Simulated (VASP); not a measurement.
Input of a VASP 6.6.1 run:

File INCAR:

```
  PREC = Accurate
  ENCUT = 600
  EDIFF = 1E-6
  ISMEAR = 0
  SIGMA = 0.2
  LREAL = False
  LASPH = True
  NELM = 120
  ALGO = Normal
  ISIF = 2
  LWAVE = False
  LCHARG = False
  GGA = PE
  NBANDS = 34
  GGA_COMPAT = False
```

File KPOINTS:

```
regular mesh
0
Gamma
  3 3 4
```

POSCAR

```
Al5Cu3
1.0
    3.8046865547     -3.9827226546      0.0000000000
    3.8046865547      3.9827226546      0.0000000000
    0.0000000000      0.0000000000      3.7893102688
Al Cu
5 3
Direct
    0.0000000000      0.0000000000      0.0000000000
    0.0000000000      0.5000000000      0.0000000000
    0.5000000000      0.0000000000      0.0000000000
    0.2742986501      0.2742986501      0.5000000000
    0.7257013499      0.7257013499      0.5000000000
    0.5000000000      0.5000000000      0.0000000000
    0.7664372484      0.2335627516      0.5000000000
    0.2335627516      0.7664372484      0.5000000000
```

Potentials or basis: VASP PAW PBE potentials, release 64 (Al, Cu).

Run with:

```sh
$ cat potpaw_PBE.64/Al/POTCAR potpaw_PBE.64/Cu/POTCAR > POTCAR
$ mpirun -np 1 vasp_std > vasp.out
```

What does it give for the band gap on the k mesh?

Zero (bands 24 and 25 overlap by 2.84 eV).

Predict the pressure.

0.6 GPa.

What does it give for the largest force?

0.035 eV/Å.

Stress tensor (GPa, compression positive):
```
0.81 0.00 0.00
0.00 0.55 0.00
0.00 0.00 0.38
```

Caveat: the k points lie up to 0.41 Å⁻¹ apart, too coarse for converged energies and pressures of a metal.

Time and hardware: the PBE single point behind this (8 atoms in its input) took 88 s of wall time on one MPI rank of Intel Xeon 8481C. The host was shared with other jobs, which can slow a run.
